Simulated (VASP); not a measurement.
**AlP: single point with PBE+D3(BJ)**

The system is AlP, a slab with vacuum.

```
CELL_PARAMETERS angstrom
3.92686 0.00000 0.00000
-1.96343 3.40076 0.00000
0.00000 0.00000 17.50355
ATOMIC_POSITIONS crystal
Al 0.33333 0.66667 0.25709
Al 0.22222 0.77778 0.48686
P 0.66667 0.33333 0.25719
P 0.55556 0.44444 0.48696
```

This cell differs from its parent crystal: layers slid over each other.

```yaml
Program: VASP 6.6.1
Task: single point
Functional: PBE
Dispersion: D3(BJ)
Potentials_or_basis: VASP PAW PBE potentials, release 64 (Al, P)
Cutoff: 400 eV
k_mesh: 9 × 9 × 1
Occupations: gaussian, width 0.05 eV
Spin: no spin polarisation
Dipole_correction: yes
Further_INCAR_settings: ALGO = Normal; EDIFF = 1e-06; NBANDS = 16; NELMDL = -8
```

```
Largest force              : 0.151 eV/Å
Band gap on the k mesh     : 1.66 eV (least direct gap 1.69 eV)
Dispersion energy per atom : -0.171 eV
```

Forces in eV/Å, atoms in the order of the input:
```
Al  -0.002  0.001  0.017
Al   0.027 -0.016 -0.009
P    0.100 -0.058 -0.054
P   -0.125  0.072  0.046
```

Levels at points of the mesh, in eV from the valence-band top:
```csv
k point,band 6,band 7,band 8,band 9,band 10,band 11
"(0.00, 0.00, 0.00)",-1.29,-1.24,-1.23,1.80,2.42,4.16
```

It took 2.2 min on 1 thread of Intel Xeon 8481C (shared host), peak memory 0.31 GiB.

Caveat: the cell differs from its parent crystal (layers slid over each other).
